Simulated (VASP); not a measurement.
# C (C2/m) in VASP: notebook

C is run at these levels: PBE+D3(BJ); tasks: single point.

Everything below comes from runs of VASP 6.6.1. Logs are shortened: lines on timing, memory, paths and dates and some standing lists are left out, and cuts for length are marked.

## (1) The cell of the first run

The structure is monoclinic, space group C2/m (No. 12). The conventional cell has a = 4.269 Å, b = 2.465 Å, c = 3.650 Å, α = 90.00°, β = 112.95°, γ = 90.00°. C (site symmetry m) has 3 C at 1.37 to 1.54 Å within 1.8 Å.

## (2) Single point, PBE+D3(BJ) (atoms displaced along a vibrational mode)

Input file INCAR:

```
SYSTEM = C
ALGO = Normal
EDIFF = 1E-6
ENCUT = 520
GGA = PE
ISIF = 2
ISMEAR = 0
IVDW = 12
LASPH = .TRUE.
LCHARG = .FALSE.
LREAL = .FALSE.
LWAVE = .FALSE.
NBANDS = 11
NELM = 80
PREC = Accurate
SIGMA = 0.05
```

Input file KPOINTS:

```
k-points
0
G
  15 15 15
  0 0 0
```

Input file POSCAR:

```
C
1.0
    1.2324809262      0.7115731945      3.3609366220
   -1.2324809262      0.7115731945      3.3609366220
    0.0000000000     -1.4231463891      3.3609366220
C
2
Direct
    0.1806489860      0.1806489860      0.1384888818
    0.8193510140      0.8193510140      0.8615111182
```

Potentials or basis: VASP PAW PBE potentials, release 64 (C).

On the command line:

```sh
$ cat potpaw_PBE.64/C/POTCAR > POTCAR
$ mpirun -np 1 vasp_std > vasp.out
```

OUTCAR:

```text
SYSTEM = C
   EDIFF = 1E-6
   ENCUT = 520
   GGA = PE
   ISIF = 2
   ISMEAR = 0
   IVDW = 12
   LASPH = .TRUE.
   LREAL = .FALSE.
   NELM = 80
   PREC = Accurate
 IVDW          = 12

 ion  position               nearest neighbor table
   1  0.181  0.181  0.138-   2 1.37   2 1.37   2 1.54
   2  0.819  0.819  0.862-   1 1.37   1 1.37   1 1.54

  LATTYP: Found a trigonal (rhomboedric) cell.
 ALAT       =     3.6498274783
 COS(alpha) =     0.7719417768

  Lattice vectors:

 A1 = (   1.2324809262,   0.7115731945,   3.3609366220)
 A2 = (  -1.2324809262,   0.7115731945,   3.3609366220)
 A3 = (   0.0000000000,  -1.4231463891,   3.3609366220)

Analysis of symmetry for initial positions (statically):
=====================================================================
 Subroutine PRICEL returns:
 Original cell was already a primitive cell.

 Routine SETGRP: Setting up the symmetry group for a
 trigonal (rhombohedral) supercell.

 Subroutine GETGRP returns: Found  4 space group operations
 (whereof  4 operations were pure point group operations)
 out of a pool of 12 trial point group operations.

The static configuration has the point symmetry C_2h.

Analysis of symmetry for dynamics (positions and initial velocities):
=====================================================================
 Subroutine PRICEL returns:
 Original cell was already a primitive cell.

 Routine SETGRP: Setting up the symmetry group for a
 trigonal (rhombohedral) supercell.

 Subroutine GETGRP returns: Found  4 space group operations
 (whereof  4 operations were pure point group operations)
 out of a pool of 12 trial point group operations.

The dynamic configuration has the point symmetry C_2h.

 Subroutine INISYM returns: Found  4 space group operations
 (whereof  4 operations are pure point group operations),
 and found     1 'primitive' translations

----------------------------------------------------------------------------------------

                                     Primitive cell

  volume of cell :      17.6853

  direct lattice vectors                    reciprocal lattice vectors
     1.232480926  0.711573195  3.360936622     0.405685791  0.234222801  0.099178702
    -1.232480926  0.711573195  3.360936622    -0.405685791  0.234222801  0.099178702
     0.000000000 -1.423146389  3.360936622     0.000000000 -0.468445602  0.099178702

  length of vectors
     3.649827478  3.649827478  3.649827478     0.478829507  0.478829507  0.478829507
[... 88 lines left out ...]
   ISYM   =      2    0-nonsym 1-usesym 2-fastsym
   POTIM  = 0.5000    time-step for ionic-motion
   TEBEG  =    0.0;   TEEND  =   0.0 temperature during run
   PSTRESS=    0.0 pullay stress
   NELECT =       8.0000    total number of electrons
   NUPDOWN=      -1.0000    fix difference up-down
   EMIN   =  10.00;   EMAX   =-10.00  energy-range for DOS
   EFERMI =   0.00;   METHOD = LEGACY
   ISMEAR =     0;   SIGMA  =   0.05  broadening in eV -4-tet -1-fermi 0-gaus
   EFERMI_NEDOS =   21; number of points for ismear=-14 and -15
   IALGO  =     38    algorithm
   IMIX   =      4    mixing-type and parameters
     AMIX     =   0.40;   BMIX     =  1.00
     AMIX_MAG =   1.60;   BMIX_MAG =  1.00
  volume/ion in A,a.u.               =       8.84        59.67
  Fermi-wavevector in a.u.,A,eV,Ry     =   1.256708  2.374834 21.487884  1.579315
  Thomas-Fermi vector in A             =   2.390403
   LORBIT       =      0    0 simple, 1 ext, 2 COOP (PROOUT), +10 PAW based schemes
   GGA     = PE    functional components
   LHFCALC =     F    Hartree Fock is set to
   AEXX    =    0.0000 exact exchange contribution
   IVDW    =    12    specifies the selected vdW correction
   LEPSILON=     F    determine dielectric tensor
   LRPA    =     F    only Hartree local field effects (RPA)
 non-spin polarized calculation
 Gauss-broadening in eV      SIGMA  =   0.05
  energy-cutoff  :      520.00
  volume of cell :       17.69
 maximum number of plane-waves:       490
   NGX = 13   NGY = 13   NGZ = 13

 number of electron       8.0000000 magnetization

 Free energy of the ion-electron system (eV)
  ---------------------------------------------------
  ext. energy  EPLUGINS =         0.00000000
  ---------------------------------------------------
  free energy    TOTEN  =       -18.07350710 eV

  energy without entropy =      -18.07350710  energy(sigma->0) =      -18.07350710

 E-fermi :   4.6631     XC(G=0): -10.3025

 val. band max:        4.4335537059   @ k =  -0.2000   0.4000   0.0667
 cond. band min:       4.9233723381   @ k =  -0.1333   0.4667   0.1333
 fundamental gap:      0.4898186322
 Fermi energy:         4.6631476618

 k-point     1 :       0.0000    0.0000    0.0000
  band No.  band energies     occupation
      1     -15.0131      2.00000
      2      -1.9478      2.00000
      3      -0.0911      2.00000
      4       3.5818      2.00000
      5       8.9449      0.00000
      6      10.6862      0.00000
      7      15.4299      0.00000
      8      16.1136      0.00000
      9      17.3658      0.00000
     10      27.2376      0.00000
     11      29.9205      0.00000
[... 309 lines left out ...]
 k-point    24 :       0.2667    0.0667   -0.0000
  band No.  band energies     occupation
      1     -13.6260      2.00000
      2      -3.0149      2.00000
      3      -0.6730      2.00000
      4       0.2791      2.00000
      5      11.0831      0.00000
      6      12.1777      0.00000
      7      12.5484      0.00000
      8      17.6124      0.00000
      9      20.4091      0.00000
     10      23.6747      0.00000
     11      27.9944      0.00000

 [... further k-points ...]

------------------------ aborting loop because EDIFF is reached ----------------------------------------

 Edisp (eV)   -0.31251

 E8    (eV) :    -0.0885

  FORCE on cell =-STRESS in cart. coord.  units (eV):
  Direction    XX          YY          ZZ          XY          YZ          ZX
  --------------------------------------------------------------------------------------
  -------------------------------------------------------------------------------------
  Total       2.28172    -0.28209     0.00047     0.00000     0.00397     0.00000
  in kB     206.71042   -25.55528     0.04215     0.00000     0.35941     0.00000
  external pressure =       60.40 kB  Pullay stress =        0.00 kB

 VOLUME and BASIS-vectors are now :
 -----------------------------------------------------------------------------
  energy-cutoff  :      520.00
  volume of cell :       17.69
      direct lattice vectors                 reciprocal lattice vectors
     1.232480926  0.711573195  3.360936622     0.405685791  0.234222801  0.099178702
    -1.232480926  0.711573195  3.360936622    -0.405685791  0.234222801  0.099178702
     0.000000000 -1.423146389  3.360936622     0.000000000 -0.468445602  0.099178702

 POSITION                                       TOTAL-FORCE (eV/Angst)
 -----------------------------------------------------------------------------------
      0.00000      0.06000      1.67975         0.000000     -5.500308      0.008268
      0.00000     -0.06000      8.40306         0.000000      5.500308     -0.008268
 -----------------------------------------------------------------------------------
    total drift:                                0.000000     -0.000000      0.000000

  FREE ENERGIE OF THE ION-ELECTRON SYSTEM (eV)
  ---------------------------------------------------
  free  energy   TOTEN  =       -18.3860149820 eV

  energy  without entropy=      -18.3860149820  energy(sigma->0) =      -18.38601498
```

OSZICAR:

```text
N       E                     dE             d eps       ncg     rms          rms(c)
DAV:   1     0.616861578544E+01    0.61686E+01   -0.45726E+03 20475   0.664E+02
DAV:   2    -0.187315280077E+02   -0.24900E+02   -0.23743E+02 26061   0.131E+02
DAV:   3    -0.193193688556E+02   -0.58784E+00   -0.58668E+00 25115   0.169E+01
DAV:   4    -0.193215743984E+02   -0.22055E-02   -0.22054E-02 23064   0.127E+00
DAV:   5    -0.193215832244E+02   -0.88260E-05   -0.88259E-05 25204   0.736E-02    0.648E+00
DAV:   6    -0.183682615169E+02    0.95332E+00   -0.82523E-01 23140   0.533E+00    0.376E+00
DAV:   7    -0.180700230056E+02    0.29824E+00   -0.90882E-01 23896   0.565E+00    0.107E+00
DAV:   8    -0.180736384066E+02   -0.36154E-02   -0.21191E-02 22307   0.951E-01    0.116E-01
DAV:   9    -0.180734303699E+02    0.20804E-03   -0.64224E-04 24153   0.168E-01    0.564E-02
DAV:  10    -0.180735037427E+02   -0.73373E-04   -0.12222E-04 22545   0.801E-02    0.285E-02
DAV:  11    -0.180735068288E+02   -0.30861E-05   -0.85802E-06 24118   0.189E-02    0.324E-03
DAV:  12    -0.180735070988E+02   -0.26996E-06   -0.58350E-07 22461   0.607E-03
   1 F= -.18386015E+02 E0= -.18386015E+02  d E =-.247614E-13
```

stdout:

```text
POSCAR found type information on POSCAR C
 POSCAR found :  1 types and       2 ions
 scaLAPACK will be used
 LDA part: xc-table for (Slater+PW92), standard interpolation
 POSCAR, INCAR and KPOINTS ok, starting setup
 FFT: planning ... GRIDC
 FFT: planning ... GRID_SOFT
 FFT: planning ... GRID
 WAVECAR not read
 entering main loop
```

Run time: 96 s. Hardware: 1 thread of Intel Xeon 6975P-C (Granite Rapids), shared host; peak memory 0.27 GiB.

What came out:

- Free energy: -18.3860 eV
- Pressure: 6.0 GPa
- Largest force: 5.500 eV/Å
- Dispersion energy per atom: -0.156 eV

Forces on the atoms (eV/Å):
```
C    0.000 -5.500  0.008
C    0.000  5.500 -0.008
```

Stress tensor (GPa, compression positive):
```
20.67  0.00  0.00
 0.00 -2.56  0.04
 0.00  0.04  0.00
```

Caveat: the cell differs from its parent crystal (atoms displaced along a vibrational mode); the stress differs along the axes, from -3 to 21 GPa; forces of over 1 eV/Å act on the atoms, so gaps and moduli don't describe the material at rest.

## (3) Single point, PBE+D3(BJ) (atoms displaced along a vibrational mode)

Input file INCAR:

```
SYSTEM = C
PREC     = Accurate       ! precision mode
ENCUT    = 520            ! plane-wave cutoff, eV
EDIFF    = 1E-6           ! SCF threshold, eV
ISMEAR   = 0              ! smearing method
SIGMA    = 0.05           ! smearing width, eV
LREAL    = .FALSE.        ! projectors in reciprocal space
LASPH    = .TRUE.         ! aspherical terms in the spheres
NELM     = 100            ! most SCF steps
ALGO     = Normal         ! electronic algorithm
ISIF     = 2              ! what is computed and relaxed
LWAVE    = .FALSE.        ! write WAVECAR
LCHARG   = .FALSE.        ! write CHGCAR
GGA      = PE             ! functional
IVDW     = 12             ! dispersion correction
NBANDS   = 11             ! bands
```

Input file KPOINTS:

```
regular mesh
0
G
  15 15 15
  0 0 0
```

Input file POSCAR:

```
C
1.0
    1.2324809262      0.7115731945      3.3609366220
   -1.2324809262      0.7115731945      3.3609366220
    0.0000000000     -1.4231463891      3.3609366220
C
2
Direct
    0.1525422498      0.1525422498      0.1947023540
    0.8474577502      0.8474577502      0.8052976460
```

Potentials or basis: VASP PAW PBE potentials, release 64 (C).

On the command line:

```sh
$ cat potpaw_PBE.64/C/POTCAR > POTCAR
$ mpirun -np 1 vasp_std > vasp.out
```

Run time: 1.8 min. Hardware: 1 thread of Intel Xeon 6975P-C (Granite Rapids), shared host; peak memory 0.27 GiB.

The run converged. Its results:

```yaml
Free_energy: -18.3102 eV
Pressure: 7.9 GPa
Largest_force: 7.427 eV/Å
Dispersion_energy_per_atom: -0.156 eV
```

Forces in eV/Å, atoms in the order of the input:
```
C    0.000  7.427  0.008
C    0.000 -7.427 -0.008
```

Stress tensor (GPa, compression positive):
```
-3.55  0.00  0.00
 0.00 27.13 -0.09
 0.00 -0.09  0.02
```

Caveat: the cell differs from its parent crystal (atoms displaced along a vibrational mode); the stress differs along the axes, from -4 to 27 GPa; forces of over 1 eV/Å act on the atoms, so gaps and moduli don't describe the material at rest.
